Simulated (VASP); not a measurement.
# Ga16CuN16 (a cell with a defect) in VASP: a series of runs, part 2 of 2

VASP 6.6.1.

## Step 4: Single point, PBE

Input file INCAR:

```
SYSTEM = Ga16CuN16
PREC = Accurate
ENCUT = 520
EDIFF = 1E-6
ISMEAR = -1
SIGMA = 0.01
LREAL = Auto
LASPH = .True.
NELM = 120
ALGO = Normal
ISIF = 2
LWAVE = .False.
LCHARG = .False.
GGA = PE
NELECT = 298.0
NBANDS = 172
GGA_COMPAT = .False.
ISYM = -1
```

Input file KPOINTS:

```
explicit points
1
Reciprocal
  0.25000000   0.25000000   0.25000000 1
```

Input file POSCAR:

```
Ga16CuN16
1.0
    6.4372426900      0.0000000000      0.0000000000
   -3.2186213500      5.5748157000      0.0000000000
    0.0000000000      0.0000000000     10.4870679900
Ga N Cu
16 16 1
Direct
    0.3412218932      0.1676945123      0.2527557753
    0.1646649642      0.3307476156      0.5000020983
    0.3359128502      0.1664257708      0.7489121847
    0.1805855617      0.3643637941      0.9925454865
    0.3353899124      0.6650528375      0.2581904687
    0.1648098342      0.8362201104      0.4998286466
    0.3348324555      0.6660117930      0.7330003970
    0.1793677687      0.8199392134      0.9942031471
    0.8325436911      0.1679522787      0.2531248012
    0.6662340415      0.3344264816      0.5008130971
    0.8341063729      0.1665698114      0.7485244691
    0.6660489142      0.3337731864      1.0020239222
    0.8329689676      0.6594573162      0.2529523030
    0.6701772867      0.8362269267      0.5000211694
    0.8343477743      0.6647150685      0.7486257367
    0.6371080930      0.8195752552      0.9929386374
    0.3338488175      0.1678202564      0.4385058821
    0.1716696364      0.3369679109      0.1876862057
    0.3364293822      0.1705294042      0.9388021523
    0.1660667161      0.3292110625      0.6877080426
    0.3335738504      0.6674717516      0.4434670400
    0.1709674651      0.8295868866      0.1890421614
    0.3329123116      0.6692701967      0.9226799148
    0.1663968891      0.8347133341      0.6876331885
    0.8332160040      0.1678046505      0.4388381008
    0.6688314401      0.3319105240      0.1892763546
    0.8320586560      0.1696398681      0.9377490457
    0.6678003624      0.3328838297      0.6882872321
    0.8331793338      0.6670096735      0.4386267930
    0.6638004634      0.8289088373      0.1878450680
    0.8310356640      0.6643385538      0.9387186208
    0.6717950110      0.8348023057      0.6877523829
   -0.0008890149      0.0030696979      0.0696425350
```

Potentials or basis: VASP PAW PBE potentials, release 64 (Ga_d, N, Cu).

Run with:

```console
$ cat potpaw_PBE.64/Ga_d/POTCAR potpaw_PBE.64/N/POTCAR potpaw_PBE.64/Cu/POTCAR > POTCAR
$ mpirun -np 1 vasp_std > vasp.out
```

OUTCAR:

```text
SYSTEM = Ga16CuN16
   PREC = Accurate
   ENCUT = 520
   EDIFF = 1E-6
   ISMEAR = -1
   LREAL = Auto
   LASPH = .True.
   NELM = 120
   ISIF = 2
   GGA = PE
   NELECT = 298.0
   ISYM = -1

 ion  position               nearest neighbor table
   1  0.341  0.168  0.253-  26 1.94  17 1.95  22 2.00  18 2.01  33 2.71
   2  0.165  0.331  0.500-  25 1.96  17 1.96  20 1.97  21 1.97
   3  0.336  0.166  0.749-  28 1.96  24 1.96  20 1.96  19 1.99
   4  0.181  0.364  0.993-  23 1.85  27 2.03  19 2.03  18 2.05  33 2.17
   5  0.335  0.665  0.258-  21 1.94  22 1.97  18 1.97  30 1.97
   6  0.165  0.836  0.500-  29 1.96  17 1.96  24 1.97  21 1.97
   7  0.335  0.666  0.733-  20 1.94  32 1.94  24 1.94  23 1.99
[... 371 lines left out ...]
  in kB       15.9119335    -11.8562984      7.8534484    -23.9424203     -0.0811052      0.9290115
  external PRESSURE =       3.9696945 kB  Pullay stress =       0.0000000 kB

 VOLUME and BASIS-vectors are now :
 -----------------------------------------------------------------------------
  energy-cutoff  :      520.00
  volume of cell :      376.34
      direct lattice vectors                 reciprocal lattice vectors
     6.437242690  0.000000000  0.000000000     0.155346015  0.089689064  0.000000000
    -3.218621350  5.574815700  0.000000000     0.000000000  0.179378127  0.000000000
     0.000000000  0.000000000 10.487067990     0.000000000  0.000000000  0.095355537

 POSITION                                       TOTAL-FORCE (eV/Angst)
 -----------------------------------------------------------------------------------
      1.65678      0.93487      2.65067         0.052726      0.030858      0.046768
     -0.00456      1.84386      5.24356         0.005607      0.024070     -0.031738
      1.62669      0.92779      7.85389        -0.000549     -0.003535     -0.054709
     -0.01028      2.03126     10.40889         0.014789     -0.184108     -0.398764
      0.01843      3.70755      2.70766         0.006804     -0.000108     -0.193404
     -1.63056      4.66177      5.24174         0.018321     -0.014602     -0.028601
[... 25 lines left out ...]
      1.63759      4.65387      7.21251        -0.006050     -0.007540     -0.024914
      6.42164      0.01711      0.73035        -0.012441      0.002039      1.974889
 -----------------------------------------------------------------------------------
    total drift:                               -0.015985     -0.001394     -0.003083

  FREE ENERGIE OF THE ION-ELECTRON SYSTEM (eV)
  ---------------------------------------------------
  free  energy   TOTEN  =      -203.9810176961 eV

  energy  without entropy=     -203.9810176961  energy(sigma->0) =     -203.98101770
```

OSZICAR:

```text
N       E                     dE             d eps       ncg     rms          rms(c)
DAV:   1     0.522466461307E+04    0.52247E+04   -0.11163E+05   352   0.324E+03
DAV:   2     0.120705373769E+04   -0.40176E+04   -0.38286E+04   344   0.938E+02
DAV:   3    -0.172500509877E+02   -0.12243E+04   -0.11598E+04   408   0.327E+02
[... 13 lines left out ...]
DAV:  17    -0.203981014944E+03   -0.13416E-04   -0.14612E-04   448   0.106E-01    0.225E-02
DAV:  18    -0.203981017631E+03   -0.26867E-05   -0.44688E-05   408   0.693E-02    0.165E-02
DAV:  19    -0.203981016443E+03    0.11880E-05   -0.30921E-05   520   0.422E-02    0.411E-03
DAV:  20    -0.203981017577E+03   -0.11345E-05   -0.16701E-05   384   0.263E-02    0.322E-03
DAV:  21    -0.203981017696E+03   -0.11881E-06   -0.21014E-06   264   0.193E-02
   1 F= -.20398102E+03 E0= -.20398102E+03  d E =-.129581E-11
```

It took 3.7 min on 1 thread of Intel Xeon Platinum 8488C (Sapphire Rapids), shared host; peak memory 0.45 GiB.

Results:

```
Free energy   : -203.9810 eV
Largest force : 1.975 eV/Å
```

Forces on the atoms (eV/Å):
```
Ga   0.053  0.031  0.047
Ga   0.006  0.024 -0.032
Ga  -0.001 -0.004 -0.055
Ga   0.015 -0.184 -0.399
Ga   0.007  0.000 -0.193
Ga   0.018 -0.015 -0.029
Ga  -0.002  0.007  0.045
Ga  -0.124  0.118 -0.394
Ga  -0.078  0.048  0.049
Ga  -0.005  0.001  0.001
Ga   0.005  0.000 -0.035
Ga   0.022  0.021 -0.088
Ga   0.001 -0.069  0.031
Ga  -0.018 -0.019 -0.032
Ga   0.004  0.005 -0.028
Ga   0.181  0.135 -0.401
N    0.005  0.002 -0.001
N   -0.004 -0.019 -0.066
N   -0.056 -0.059 -0.031
N    0.003  0.009 -0.014
N    0.000 -0.001 -0.081
N   -0.011  0.009 -0.069
N   -0.020 -0.020  0.033
N    0.010 -0.006 -0.013
N   -0.004  0.002  0.005
N   -0.002  0.002 -0.060
N    0.022 -0.050 -0.052
N   -0.003 -0.001  0.005
N    0.002 -0.003  0.004
N    0.021  0.013 -0.054
N   -0.029  0.028 -0.043
N   -0.006 -0.008 -0.025
Cu  -0.012  0.002  1.975
```

Caveat: the cell carries a net charge on a neutralising background, which shifts energy and pressure; the cell is charged against a uniform background, so pressure and absolute levels hang on convention.

## Step 5: Single point, PBE

Input file INCAR:

```
  ALGO = Normal
  EDIFF = 1E-6
  ENCUT = 520
  GGA = PE
  GGA_COMPAT = F
  ISIF = 2
  ISMEAR = -1
  ISYM = -1
  LASPH = T
  LCHARG = F
  LREAL = Auto
  LWAVE = F
  NBANDS = 172
  NELECT = 298.0
  NELM = 120
  PREC = Accurate
  SIGMA = 0.01
```

KPOINTS is that of step 4.

Input file POSCAR:

```
Ga16CuN16
1.0
    6.4372426900      0.0000000000      0.0000000000
   -3.2186213500      5.5748157000      0.0000000000
    0.0000000000      0.0000000000     10.4870679900
Ga N Cu
16 16 1
Direct
    0.3386157317      0.1663726749      0.2506459386
    0.1641952176      0.3296220178      0.4994219552
    0.3365289520      0.1666507110      0.7485908366
    0.1878752531      0.3779672932      1.0022704163
    0.3354484852      0.6650888925      0.2613622800
    0.1645218124      0.8366768071      0.4993013305
    0.3348728557      0.6657974361      0.7309917326
    0.1855097211      0.8127716222      1.0035745940
    0.8345070100      0.1660201969      0.2505450525
    0.6664808544      0.3343077333      0.4991959626
    0.8340848260      0.1667432701      0.7482226689
    0.6662458803      0.3334808001      1.0031241344
    0.8342774980      0.6620983004      0.2508232046
    0.6713443693      0.8367702631      0.4994805035
    0.8342797279      0.6641688621      0.7483006697
    0.6233460131      0.8117256683      1.0022812868
    0.3337362707      0.1676625830      0.4370783144
    0.1729473852      0.3389163161      0.1891288396
    0.3404200610      0.1731162162      0.9383384383
    0.1659599417      0.3286514028      0.6872479521
    0.3337390995      0.6674468180      0.4448856443
    0.1720031302      0.8285777053      0.1905114949
    0.3326954546      0.6693189875      0.9204050178
    0.1663157785      0.8348046376      0.6872144823
    0.8335428404      0.1676119984      0.4372569153
    0.6691537475      0.3317175131      0.1893329005
    0.8307757740      0.1717102504      0.9378672866
    0.6679813502      0.3327645432      0.6873988046
    0.8334480314      0.6672593679      0.4372203941
    0.6616714220      0.8276318444      0.1892664377
    0.8296474598      0.6609569174      0.9384910072
    0.6723051699      0.8350191738      0.6874101519
   -0.0010650267      0.0021686816      0.0103854576
```

Potentials or basis: VASP PAW PBE potentials, release 64 (Ga_d, N, Cu).

Run with:

```console
$ cat potpaw_PBE.64/Ga_d/POTCAR potpaw_PBE.64/N/POTCAR potpaw_PBE.64/Cu/POTCAR > POTCAR
$ mpirun -np 1 vasp_std > vasp.out
```

OUTCAR:

```text
EDIFF = 1E-6
   ENCUT = 520
   GGA = PE
   ISIF = 2
   ISMEAR = -1
   ISYM = -1
   LASPH = T
   LREAL = Auto
   NELECT = 298.0
   NELM = 120
   PREC = Accurate

 ion  position               nearest neighbor table
   1  0.339  0.166  0.251-  26 1.95  17 1.96  22 1.99  18 1.99
   2  0.164  0.330  0.499-  25 1.96  17 1.96  21 1.97  20 1.97
   3  0.337  0.167  0.749-  28 1.96  24 1.96  20 1.96  19 1.99
[... 373 lines left out ...]
  -------------------------------------------------------------------------------------
  Total        8.8046676      2.7028014     -0.0459640     -5.2293025     -0.0377951      0.2604566
  in kB       37.4834079     11.5064206     -0.1956790    -22.2622916     -0.1609023      1.1088212
  external PRESSURE =      16.2647165 kB  Pullay stress =       0.0000000 kB

 VOLUME and BASIS-vectors are now :
 -----------------------------------------------------------------------------
  energy-cutoff  :      520.00
  volume of cell :      376.34
      direct lattice vectors                 reciprocal lattice vectors
     6.437242690  0.000000000  0.000000000     0.155346015  0.089689064  0.000000000
    -3.218621350  5.574815700  0.000000000     0.000000000  0.179378127  0.000000000
     0.000000000  0.000000000 10.487067990     0.000000000  0.000000000  0.095355537

 POSITION                                       TOTAL-FORCE (eV/Angst)
 -----------------------------------------------------------------------------------
      1.64426      0.92750      2.62854         0.000496      0.001309     -0.010720
     -0.00396      1.83758      5.23747         0.001981      0.007211     -0.009964
      1.62993      0.92905      7.85052         0.001066      0.002010     -0.018007
     -0.00713      2.10710      0.02381         0.031424      0.072052     -0.029495
      0.01869      3.70775      2.74092         0.000571     -0.005677     -0.026809
     -1.63388      4.66432      5.23621         0.001809     -0.007948     -0.010912
[... 25 lines left out ...]
      1.64018      4.65508      7.20892         0.002321     -0.001525      0.010309
      6.42341      0.01209      0.10891         0.005549      0.017211      0.006859
 -----------------------------------------------------------------------------------
    total drift:                               -0.008286     -0.003932      0.008837

  FREE ENERGIE OF THE ION-ELECTRON SYSTEM (eV)
  ---------------------------------------------------
  free  energy   TOTEN  =      -203.1131459702 eV

  energy  without entropy=     -203.1131459701  energy(sigma->0) =     -203.11314597
```

OSZICAR:

```text
N       E                     dE             d eps       ncg     rms          rms(c)
DAV:   1     0.529951977954E+04    0.52995E+04   -0.11128E+05   344   0.324E+03
DAV:   2     0.122008973983E+04   -0.40794E+04   -0.39026E+04   344   0.932E+02
DAV:   3    -0.124694815271E+02   -0.12326E+04   -0.11683E+04   408   0.326E+02
[... 13 lines left out ...]
DAV:  17    -0.203113139009E+03    0.16754E-04   -0.16205E-04   528   0.151E-01    0.343E-02
DAV:  18    -0.203113139877E+03   -0.86731E-06   -0.65947E-05   512   0.958E-02    0.143E-02
DAV:  19    -0.203113142878E+03   -0.30013E-05   -0.41654E-05   440   0.494E-02    0.801E-03
DAV:  20    -0.203113145679E+03   -0.28017E-05   -0.30851E-05   472   0.444E-02    0.685E-03
DAV:  21    -0.203113145970E+03   -0.29068E-06   -0.51343E-06   320   0.237E-02
   1 F= -.20311315E+03 E0= -.20311315E+03  d E =-.197651E-10
```

stdout:

```text
POSCAR found type information on POSCAR GaN Cu
 POSCAR found :  3 types and      33 ions
 scaLAPACK will be used
 LDA part: xc-table for (Slater+PW92), standard interpolation
 POSCAR, INCAR and KPOINTS ok, starting setup
 FFT: planning ... GRIDC
 FFT: planning ... GRID_SOFT
 FFT: planning ... GRID
 WAVECAR not read
 entering main loop
 the old and the new charge density differ
 old charge density:   299.00000 new  297.99999
    0.306E+01
```

Wall time 3.6 min (1 thread of Intel Xeon Platinum 8488C (Sapphire Rapids), shared host); peak memory 0.44 GiB.

What came out:

```yaml
Free_energy: -203.1131 eV
Largest_force: 0.103 eV/Å
```

Forces in eV/Å, atoms in the order of the input:
```
Ga   0.000  0.001 -0.011
Ga   0.002  0.007 -0.010
Ga   0.001  0.002 -0.018
Ga   0.031  0.072 -0.029
Ga   0.001 -0.006 -0.027
Ga   0.002 -0.008 -0.011
Ga  -0.001  0.006  0.011
Ga   0.101  0.001 -0.020
Ga  -0.002  0.005 -0.014
Ga  -0.001  0.004 -0.014
Ga   0.005  0.000 -0.003
Ga   0.024  0.019  0.012
Ga   0.001 -0.006 -0.008
Ga  -0.001 -0.009 -0.009
Ga   0.001  0.004 -0.002
Ga  -0.064 -0.016  0.001
N   -0.001 -0.001  0.003
N    0.000  0.011  0.016
N   -0.015 -0.023  0.023
N    0.001 -0.002  0.019
N    0.001  0.002  0.006
N   -0.001 -0.001  0.009
N   -0.025 -0.014  0.026
N   -0.002 -0.004  0.018
N    0.000 -0.003  0.001
N   -0.002 -0.003 -0.005
N   -0.029 -0.019  0.004
N   -0.001  0.001  0.016
N   -0.003  0.007  0.002
N    0.004  0.002  0.006
N   -0.038 -0.046 -0.008
N    0.002 -0.002  0.010
Cu   0.006  0.017  0.007
```

Caveat: the cell carries a net charge on a neutralising background, which shifts energy and pressure; the cell is charged against a uniform background, so pressure and absolute levels hang on convention.
